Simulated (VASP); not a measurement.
# BN in VASP: notebook

The runs below take BN through single point, with PBE.

Everything below comes from runs of VASP 6.6.1. Logs are shortened: lines on timing, memory, paths and dates and some standing lists are left out, and cuts for length are marked.

### 1 The cell of the first run

The cell holds a slab with vacuum, 2 atoms: a = 2.469 Å, b = 2.469 Å, c = 28.000 Å, α = 90.00°, β = 90.00°, γ = 120.00°.

### 2 Single point, PBE

File INCAR:

```
SYSTEM = BN
ALGO = Normal ; DIPOL = 0.5 0.5 0.500
EDIFF = 1E-6 ; ENCUT = 520
GGA = PE ; GGA_COMPAT = .False.
IDIPOL = 3 ; ISIF = 2
ISMEAR = 0 ; LASPH = .True.
LCHARG = .False. ; LDIPOL = .True.
LREAL = .False. ; LWAVE = .False.
NBANDS = 11 ; NELM = 120
NELMDL = -8 ; PREC = Accurate
SIGMA = 0.02
```

File KPOINTS:

```
k-points
0
Gamma
  12 12 1
  0 0 0
```

File POSCAR:

```
BN
1.0
    2.4690000000      0.0000000000      0.0000000000
   -1.2345000000      2.1382167219      0.0000000000
    0.0000000000      0.0000000000     28.0000000000
B N
1 1
Direct
    0.3333333333      0.6666666667      0.5000000000
    0.6666666667      0.3333333333      0.5000000000
```

Potentials or basis: VASP PAW PBE potentials, release 64 (B, N).

Launch:

```bash
> cat potpaw_PBE.64/B/POTCAR potpaw_PBE.64/N/POTCAR > POTCAR
> mpirun -np 1 vasp_std > vasp.out
```

OUTCAR:

```text
SYSTEM = BN
   EDIFF = 1E-6
   ENCUT = 520
   GGA = PE
   ISIF = 2
   ISMEAR = 0
   LASPH = .True.
   LREAL = .False.
   NELM = 120
   NELMDL = -8
   PREC = Accurate

 ion  position               nearest neighbor table
   1  0.333  0.667  0.500-   2 1.43   2 1.43   2 1.43
   2  0.667  0.333  0.500-   1 1.43   1 1.43   1 1.43

  LATTYP: Found a hexagonal cell.
 ALAT       =     2.4690000000
 C/A-ratio  =    11.3406237343

  Lattice vectors:

 A1 = (   2.4690000000,   0.0000000000,   0.0000000000)
 A2 = (  -1.2345000000,   2.1382167219,   0.0000000000)
 A3 = (   0.0000000000,   0.0000000000,  28.0000000000)

Analysis of symmetry for initial positions (statically):
=====================================================================
 Subroutine PRICEL returns:
 Original cell was already a primitive cell.

 Routine SETGRP: Setting up the symmetry group for a
 hexagonal supercell.

 Subroutine GETGRP returns: Found 12 space group operations
 (whereof 12 operations were pure point group operations)
 out of a pool of 24 trial point group operations.

The static configuration has the point symmetry D_3h.

Analysis of symmetry for dynamics (positions and initial velocities):
=====================================================================
 Subroutine PRICEL returns:
 Original cell was already a primitive cell.

 Routine SETGRP: Setting up the symmetry group for a
 hexagonal supercell.

 Subroutine GETGRP returns: Found 12 space group operations
 (whereof 12 operations were pure point group operations)
 out of a pool of 24 trial point group operations.

The dynamic configuration has the point symmetry D_3h.

 Subroutine INISYM returns: Found 12 space group operations
 (whereof 12 operations are pure point group operations),
 and found     1 'primitive' translations

----------------------------------------------------------------------------------------

                                     Primitive cell

  volume of cell :     147.8192

  direct lattice vectors                    reciprocal lattice vectors
     2.469000000  0.000000000  0.000000000     0.405022276  0.233839720  0.000000000
    -1.234500000  2.138216722  0.000000000     0.000000000  0.467679440  0.000000000
     0.000000000  0.000000000 28.000000000     0.000000000  0.000000000  0.035714286

  length of vectors
     2.469000000  2.469000000 28.000000000     0.467679440  0.467679440  0.035714286

  position of ions in fractional coordinates (direct lattice)
     0.333333333  0.666666667  0.500000000
     0.666666667  0.333333333  0.500000000

  ion indices of the primitive-cell ions
   primitive index   ion index
                 1           1
                 2           2

----------------------------------------------------------------------------------------

 KPOINTS: k-points

Automatic generation of k-mesh.
 Grid dimensions read from file:
 generate k-points for:   12   12    1

 Generating k-lattice:

  Cartesian coordinates                     Fractional coordinates (reciprocal lattice)
     0.033751856  0.019486643  0.000000000     0.083333333  0.000000000  0.000000000
     0.000000000  0.038973287  0.000000000     0.000000000  0.083333333  0.000000000
     0.000000000  0.000000000  0.035714286     0.000000000  0.000000000  1.000000000

  Length of vectors
     0.038973287  0.038973287  0.035714286

  Shift w.r.t. Gamma in fractional coordinates (k-lattice)
     0.000000000  0.000000000  0.000000000

 Subroutine IBZKPT returns following result:
 ===========================================

 Found     19 irreducible k-points:

 Following reciprocal coordinates:
            Coordinates               Weight
  0.000000  0.000000  0.000000      1.000000
  0.083333 -0.000000  0.000000      6.000000
  0.166667 -0.000000  0.000000      6.000000
  0.250000 -0.000000  0.000000      6.000000
  0.333333 -0.000000  0.000000      6.000000
  0.416667 -0.000000  0.000000      6.000000
[... 11 lines left out ...]
  0.333333  0.250000  0.000000     12.000000
  0.333333  0.333333  0.000000      2.000000
   k-points           NKPTS =     19   k-points in BZ     NKDIM =     19   number of bands    NBANDS=     11
   number of dos      NEDOS =    301   number of ions     NIONS =      2
   total plane-waves  NPLWV =  68040
   dimension x,y,z NGX =    18 NGY =   18 NGZ =  210
   dimension x,y,z NGXF=    36 NGYF=   36 NGZF=  420
   ions per type =               1   1
   NGX,Y,Z   is equivalent  to a cutoff of  12.12, 12.12, 12.47 a.u.
   NGXF,Y,Z  is equivalent  to a cutoff of  24.24, 24.24, 24.94 a.u.
 SYSTEM =  BN
   PREC   = accura    normal or accurate (medium, high low for compatibility)
   ISTART =      0    job   : 0-new  1-cont  2-samecut
   ICHARG =      2    charge: 1-file 2-atom 10-const
   ISPIN  =      1    spin polarized calculation?
   LNONCOLLINEAR =      F non collinear calculations
   LSORBIT =      F    spin-orbit coupling
   LASPH  =      T    aspherical Exc in radial PAW
   ENCUT  =  520.0 eV  38.22 Ry    6.18 a.u.   4.59  4.59 52.06*2*pi/ulx,y,z
   NELM   =    120;   NELMIN=  2; NELMDL= -8     # of ELM steps
   EDIFF  = 0.1E-05   stopping-criterion for ELM
   LREAL  =      F    real-space projection
   EDIFFG = 0.1E-04   stopping-criterion for IOM
   NSW    =      0    number of steps for IOM
   IBRION =     -1    ionic relax: 0-MD 1-quasi-New 2-CG
   NFREE  =      0    steps in history (QN), initial steepest desc. (CG)
   ISIF   =      2    stress and relaxation
   ISYM   =      2    0-nonsym 1-usesym 2-fastsym
   POTIM  = 0.5000    time-step for ionic-motion
   TEBEG  =    0.0;   TEEND  =   0.0 temperature during run
   PSTRESS=    0.0 pullay stress
   NELECT =       8.0000    total number of electrons
   NUPDOWN=      -1.0000    fix difference up-down
   EMIN   =  10.00;   EMAX   =-10.00  energy-range for DOS
   EFERMI =   0.00;   METHOD = LEGACY
   ISMEAR =     0;   SIGMA  =   0.02  broadening in eV -4-tet -1-fermi 0-gaus
   EFERMI_NEDOS =   21; number of points for ismear=-14 and -15
   IALGO  =     38    algorithm
   IMIX   =      4    mixing-type and parameters
     AMIX     =   0.40;   BMIX     =  1.00
     AMIX_MAG =   1.60;   BMIX_MAG =  1.00
  volume/ion in A,a.u.               =      73.91       498.77
  Fermi-wavevector in a.u.,A,eV,Ry     =   0.619243  1.170200  5.217318  0.383462
  Thomas-Fermi vector in A             =   1.677971
   LORBIT       =      0    0 simple, 1 ext, 2 COOP (PROOUT), +10 PAW based schemes
   GGA     = PE    functional components
   LHFCALC =     F    Hartree Fock is set to
   AEXX    =    0.0000 exact exchange contribution
   IVDW    =     0    specifies the selected vdW correction
   LEPSILON=     F    determine dielectric tensor
   LRPA    =     F    only Hartree local field effects (RPA)
 non-spin polarized calculation
 Gauss-broadening in eV      SIGMA  =   0.02
  energy-cutoff  :      520.00
  volume of cell :      147.82
 maximum number of plane-waves:      4030
   NGX =  9   NGY =  9   NGZ =105

 number of electron       7.9999998 magnetization

 dipolmoment           0.000000      0.000000     -0.000000 electrons x Angstroem

 Free energy of the ion-electron system (eV)
  ---------------------------------------------------
  ext. energy  EPLUGINS =         0.00000000
  ---------------------------------------------------
  free energy    TOTEN  =       -17.56226588 eV

  energy without entropy =      -17.56226588  energy(sigma->0) =      -17.56226588

 E-fermi :  -4.6835     XC(G=0):  -1.5418

 val. band max:       -4.7682735740   @ k =   0.3333   0.3333   0.0000
 cond. band min:      -0.1326973636   @ k =   0.0000   0.0000   0.0000
 fundamental gap:      4.6355762104
 Fermi energy:        -4.6834627956

 k-point     1 :       0.0000    0.0000    0.0000
  band No.  band energies     occupation
      1     -22.6939      2.00000
      2     -10.2407      2.00000
      3      -6.0587      2.00000
      4      -6.0587      2.00000
      5      -0.1327      0.00000
      6       0.7366      0.00000
      7       0.9915      0.00000
      8       1.3704      0.00000
      9       1.6055      0.00000
     10       2.3597      0.00000
     11       2.6817      0.00000

 k-point     2 :       0.0833   -0.0000    0.0000
  band No.  band energies     occupation
      1     -22.5561      2.00000
      2     -10.0546      2.00000
      3      -6.6282      2.00000
      4      -6.3290      2.00000
      5       0.1017      0.00000
      6       0.9569      0.00000
      7       1.2201      0.00000
      8       1.5953      0.00000
      9       1.8348      0.00000
     10       2.5808      0.00000
     11       2.9116      0.00000

 k-point     3 :       0.1667   -0.0000    0.0000
  band No.  band energies     occupation
      1     -22.1500      2.00000
      2      -9.5048      2.00000
      3      -8.0692      2.00000
      4      -6.9855      2.00000
      5       0.7818      0.00000
      6       1.6093      0.00000
      7       1.9053      0.00000
      8       2.2669      0.00000
      9       2.5185      0.00000
     10       3.2337      0.00000
     11       3.5924      0.00000
[... 197 lines left out ...]
 k-point    18 :       0.3333    0.2500    0.0000
  band No.  band energies     occupation
      1     -19.0695      2.00000
      2     -13.0803      2.00000
      3     -11.3398      2.00000
      4      -5.1078      2.00000
      5       0.2598      0.00000
      6       7.7643      0.00000
      7       7.9515      0.00000
      8       9.3724      0.00000
      9       9.5004      0.00000
     10       9.5018      0.00000
     11      10.0002      0.00000

 k-point    19 :       0.3333    0.3333    0.0000
  band No.  band energies     occupation
      1     -18.8615      2.00000
      2     -12.9246      2.00000
      3     -11.9838      2.00000
      4      -4.7683      2.00000
      5       0.0273      0.00000
      6       7.7347      0.00000
      7       8.9449      0.00000
      8      10.1240      0.00000
      9      10.6143      0.00000
     10      11.4211      0.00000
     11      11.7483      0.00000

------------------------ aborting loop because EDIFF is reached ----------------------------------------

 vacuum level on the upper side and lower side of the slab       (xc-potential included)        -0.009        -0.009

  FORCE on cell =-STRESS in cart. coord.  units (eV):
  Direction    XX          YY          ZZ          XY          YZ          ZX
  --------------------------------------------------------------------------------------
  -------------------------------------------------------------------------------------
  Total        2.1938331      2.1938331     -0.0197525      0.0000000     -0.0000000     -0.0000000
  in kB       23.7784376     23.7784376     -0.2140925      0.0000000     -0.0000000     -0.0000000
  external PRESSURE =      15.7809276 kB  Pullay stress =       0.0000000 kB

 VOLUME and BASIS-vectors are now :
 -----------------------------------------------------------------------------
  energy-cutoff  :      520.00
  volume of cell :      147.82
      direct lattice vectors                 reciprocal lattice vectors
     2.469000000  0.000000000  0.000000000     0.405022276  0.233839720  0.000000000
    -1.234500000  2.138216722  0.000000000     0.000000000  0.467679440  0.000000000
     0.000000000  0.000000000 28.000000000     0.000000000  0.000000000  0.035714286

 POSITION                                       TOTAL-FORCE (eV/Angst)
 -----------------------------------------------------------------------------------
     -0.00000      1.42548     14.00000         0.000000      0.000000      0.000000
      1.23450      0.71274     14.00000        -0.000000      0.000000      0.000000
 -----------------------------------------------------------------------------------
    total drift:                               -0.000002      0.000001      0.000000

  FREE ENERGIE OF THE ION-ELECTRON SYSTEM (eV)
  ---------------------------------------------------
  free  energy   TOTEN  =       -17.5622658809 eV

  energy  without entropy=      -17.5622658809  energy(sigma->0) =      -17.56226588

 vacuum level on the upper side and lower side of the slab         0.964         0.964
```

It took 89 s on 1 thread of Intel Xeon 8259CL, shared host; peak memory 0.25 GiB.

Results:

```yaml
Free_energy: -17.5623 eV
Band_gap_on_the_k_mesh: 4.64 eV (least direct gap 4.80 eV)
```

### 3 Single point, PBE

This run uses another cell than the first one.

File INCAR:

```
SYSTEM = BN
PREC = Accurate ; ENCUT = 520
EDIFF = 1E-6 ; ISMEAR = 0
SIGMA = 0.02 ; LREAL = .FALSE.
LASPH = .TRUE. ; NELM = 120
ALGO = Normal ; ISIF = 2
LWAVE = .FALSE. ; LCHARG = .TRUE.
LDIPOL = .TRUE. ; IDIPOL = 3
DIPOL = 0.5 0.5 0.500 ; GGA = PE
LELF = .TRUE. ; LVHAR = .TRUE.
LVACPOTAV = .TRUE. ; NBANDS = 11
GGA_COMPAT = .FALSE. ; NELMDL = -8
```

File KPOINTS:

```
Automatic mesh
0
G
  12 12 1
  0 0 0
```

File POSCAR:

```
BN
1.0
    2.5170000000      0.0000000000      0.0000000000
   -1.2585000000      2.1797859413      0.0000000000
    0.0000000000      0.0000000000     28.0000000000
B N
1 1
Direct
    0.3333333333      0.6666666667      0.5000000000
    0.6666666667      0.3333333333      0.5000000000
```

Potentials or basis: VASP PAW PBE potentials, release 64 (B, N).

Launch:

```bash
> cat potpaw_PBE.64/B/POTCAR potpaw_PBE.64/N/POTCAR > POTCAR
> mpirun -np 1 vasp_std > vasp.out
```

OUTCAR:

```text
SYSTEM = BN
   PREC = Accurate
   ENCUT = 520
   EDIFF = 1E-6
   ISMEAR = 0
   LREAL = .FALSE.
   LASPH = .TRUE.
   NELM = 120
   ISIF = 2
   GGA = PE
   NELMDL = -8

 ion  position               nearest neighbor table
   1  0.333  0.667  0.500-   2 1.45   2 1.45   2 1.45
   2  0.667  0.333  0.500-   1 1.45   1 1.45   1 1.45

  LATTYP: Found a hexagonal cell.
 ALAT       =     2.5170000000
 C/A-ratio  =    11.1243543901

  Lattice vectors:
[... 452 lines left out ...]

  FORCE on cell =-STRESS in cart. coord.  units (eV):
  Direction    XX          YY          ZZ          XY          YZ          ZX
  --------------------------------------------------------------------------------------
  -------------------------------------------------------------------------------------
  Total       -0.2176795     -0.2176795     -0.0183928     -0.0000000      0.0000000      0.0000000
  in kB       -2.2702469     -2.2702469     -0.1918239     -0.0000000      0.0000000      0.0000000
  external PRESSURE =      -1.5774392 kB  Pullay stress =       0.0000000 kB

 VOLUME and BASIS-vectors are now :
 -----------------------------------------------------------------------------
  energy-cutoff  :      520.00
  volume of cell :      153.62
      direct lattice vectors                 reciprocal lattice vectors
     2.517000000  0.000000000  0.000000000     0.397298371  0.229380321  0.000000000
    -1.258500000  2.179785941  0.000000000     0.000000000  0.458760643  0.000000000
     0.000000000  0.000000000 28.000000000     0.000000000  0.000000000  0.035714286

 POSITION                                       TOTAL-FORCE (eV/Angst)
 -----------------------------------------------------------------------------------
     -0.00000      1.45319     14.00000        -0.000000      0.000000      0.000000
      1.25850      0.72660     14.00000         0.000000      0.000000      0.000000
 -----------------------------------------------------------------------------------
    total drift:                               -0.000001      0.000000      0.000000

  FREE ENERGIE OF THE ION-ELECTRON SYSTEM (eV)
  ---------------------------------------------------
  free  energy   TOTEN  =       -17.6002838114 eV

  energy  without entropy=      -17.6002838114  energy(sigma->0) =      -17.60028381

 vacuum level on the upper side and lower side of the slab         0.955         0.955
```

OSZICAR:

```text
N       E                     dE             d eps       ncg     rms          rms(c)
DAV:   1     0.579566410351E+02    0.57957E+02   -0.32276E+03   458   0.509E+02
DAV:   2    -0.130900961876E+02   -0.71047E+02   -0.62059E+02   608   0.111E+02
DAV:   3    -0.194114058754E+02   -0.63213E+01   -0.63161E+01   608   0.446E+01
[... 16 lines left out ...]
DAV:  20    -0.176002622272E+02   -0.33469E-04   -0.23706E-06   489   0.602E-03    0.847E-04
DAV:  21    -0.176002779778E+02   -0.15751E-04   -0.18113E-07   504   0.175E-03    0.531E-04
DAV:  22    -0.176002801686E+02   -0.21907E-05   -0.10914E-08   595   0.530E-04    0.321E-04
DAV:  23    -0.176002834431E+02   -0.32745E-05   -0.36829E-08   441   0.637E-04    0.131E-04
DAV:  24    -0.176002838114E+02   -0.36835E-06   -0.17451E-09   521   0.171E-04
   1 F= -.17600284E+02 E0= -.17600284E+02  d E =-.104439E-40
```

Run time: 2.7 min. Hardware: 1 thread of Intel Xeon 8259CL, shared host; peak memory 0.27 GiB.

Results:

| Item | Value |
| --- | --- |
| Free energy | -17.6003 eV |
| Band gap on the k mesh | 4.65 eV |

Levels at points of the mesh, in eV from the valence-band top:
```csv
k point,band 2,band 3,band 4,band 5,band 6,band 7
"(0.00, 0.00, 0.00)",-5.17,-1.36,-1.36,4.70,5.58,5.85
"(0.50, 0.00, 0.00)",-8.83,-4.11,-0.89,4.77,9.60,12.42
```
